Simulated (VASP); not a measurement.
CaO, 4 atoms in the cell. Symmetry: P2_1/m, No. 11, monoclinic system. Conventional cell: a = 3.938 Å, b = 4.770 Å, c = 3.981 Å, α = 90.00°, β = 118.92°, γ = 90.00°. Ca (site symmetry m) has 5 O at 2.30 to 2.39 Å within 3.0 Å. O (site symmetry m) has 5 Ca at 2.30 to 2.39 Å within 3.0 Å.  This cell differs from its parent crystal: shear xy strain +2.5%.

```yaml
Program: VASP 6.6.1
Task: single point
Functional: PBE
Potentials_or_basis: VASP PAW PBE potentials, release 64 (Ca_sv, O)
Cutoff: 520 eV
k_mesh: 12 × 12 × 6
Occupations: fermi-dirac, width 0.02 eV
Spin: no spin polarisation
Dipole_correction: no
Further_INCAR_settings: ALGO = Normal; EDIFF = 1e-07; NBANDS = 24
```

Potentials or basis: VASP PAW PBE potentials, release 64 (Ca_sv, O).

The run is started by

```sh
$ cat potpaw_PBE.64/Ca_sv/POTCAR potpaw_PBE.64/O/POTCAR > POTCAR
$ mpirun -np 1 vasp_std > vasp.out
```

Hardware: 1 thread of AMD EPYC 9R45 96-Core Processor (Zen 5), with other jobs on the host.

Problem. How long does it take, and how much memory?

Solution. Run time: 4.4 min on 1 thread of AMD EPYC 9R45 96-Core Processor (Zen 5), on a shared host, peak memory 0.44 GiB. Counts: scf iterations 16, k points 296.
